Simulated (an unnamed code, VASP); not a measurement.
**PbF2 in VASP and in the unnamed code**

Contents of INCAR:

```
  ALGO = Normal
  EDIFF = 1E-6
  ENCUT = 600
  GGA = PE
  GGA_COMPAT = False
  ISIF = 2
  ISMEAR = -1
  LASPH = True
  LCHARG = False
  LREAL = False
  LWAVE = False
  NBANDS = 21
  NELM = 120
  PREC = Accurate
  SIGMA = 0.02
```

File KPOINTS:

```
k-points
0
Gamma
  8 8 8
```

Contents of POSCAR:

```
PbF2
1.0
    0.0000000000      2.9458082836      2.9458082836
    3.0011894793      0.0000000000      2.9458082836
    3.0011894793      2.9458082836      0.0000000000
Pb F
1 2
Direct
    0.0000000000      0.0000000000      0.0000000000
    0.2500000000      0.2500000000      0.2500000000
    0.7500000000      0.7500000000      0.7500000000
```

Input for the unnamed code:

```yaml
crystal:
  lattice:
    - [0.0, 2.9458082836, 2.9458082836]
    - [3.0011894793, 0.0, 2.9458082836]
    - [3.0011894793, 2.9458082836, 0.0]
  atoms:
    - { symbol: Pb, position: [0.0, 0.0, 0.0] }
    - { symbol: F, position: [0.25, 0.25, 0.25] }
    - { symbol: F, position: [0.75, 0.75, 0.75] }
kpoints:
  mp_grid: { grid: [8, 8, 8] }
  band_path:
    path:
      - [0.0, 0.0, 0.0]
      - [0.5, 0.0, 0.5]
      - [0.625, 0.25, 0.625]
      - [0.375, 0.375, 0.75]
      - [0.5, 0.5, 0.5]
      - [0.5, 0.25, 0.75]
      - [0.21875, 0.489583, -0.28125]
    npoints: 1
hamiltonian:
  xc: pbe
scf:
  occupations: { method: fermi_dirac, width: 0.02 }
  n_extra_bands: 4
output:
  forces: true
  stress: true
  eigenvalues: true
```

Change from the starting cell: uniaxial_x strain +1.9%.

Alike in both runs: task single point; functional PBE; k mesh 8 × 8 × 8; occupations fermi-dirac, width 0.02 eV; no spin polarisation.

```csv
,VASP,unnamed code
version,VASP 6.6.1,unnamed code
potentials or method,"VASP PAW PBE potentials, release 64 (Pb_d, F)","plane waves, PAW"
plane-wave cutoff (eV),600,420
valence electrons in the cell,28,28
```

|  | VASP | unnamed code | unnamed code less VASP |
| --- | --- | --- | --- |
| gap on the k mesh at the Fermi level (eV) | 4.38 | 4.38 | +0.002 |
| pressure (GPa) | 2.4 | 2.6 | +0.25 |
| traceless stress, the component that is largest in VASP (GPa) | -0.66 | -0.65 | +0.001 |

Spin-orbit coupling is off throughout.

Run times:

- unnamed code: 1.1 s of wall time on 4 threads of an Arm Neoverse V1, started by `dft run input.yaml --threads 4 --pin off --max-ram 5529MiB --backend cpu --events-out ev --progress --plain --runs-dir out`.

Each run was timed once on a host shared with other jobs, which can slow it. A time includes anything else that the run computed. The unnamed code was a development build.
